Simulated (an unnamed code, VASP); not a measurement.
CdS in VASP and in the unnamed code

```
Cd S
1.0
     3.84104    0.00000    0.00000
    -1.92052    3.32644    0.00000
     0.00000    0.00000    6.44527
Cd S
2 2
Direct
  0.00000 0.00000 0.00000
  0.00000 0.00000 0.50000
  0.33333 0.66667 0.25000
  0.66667 0.33333 0.75000
```

Alike in both runs: task single point; functional PBE; k mesh 12 × 12 × 4; occupations fermi-dirac, width 0.02 eV; no spin polarisation.

|  | VASP | unnamed code |
| --- | --- | --- |
| version | VASP 6.6.1 | unnamed code |
| potentials or method | VASP PAW PBE potentials, release 64 (Cd_sv_GW, S) | plane waves, PAW |
| plane-wave cutoff (eV) | 630 | 420 |
| valence electrons in the cell | 52 | 52 |

|  | VASP | unnamed code | unnamed code less VASP |
| --- | --- | --- | --- |
| pressure (GPa) | 1.6 | 1.8 | +0.16 |
| traceless stress, the component that is largest in VASP (GPa) | -0.09 | -0.09 | +0.003 |

How long it took:

- unnamed code: 8.6 s of wall time on 2 threads of an Arm Neoverse V1, started by `dft run input.yaml --threads 2 --pin off --max-ram 2211MiB --backend cpu --events-out ev --progress --plain --runs-dir out`.

Each run was timed once on a shared host, so it is rough. A time includes anything else that the run computed. The unnamed code was a development build.
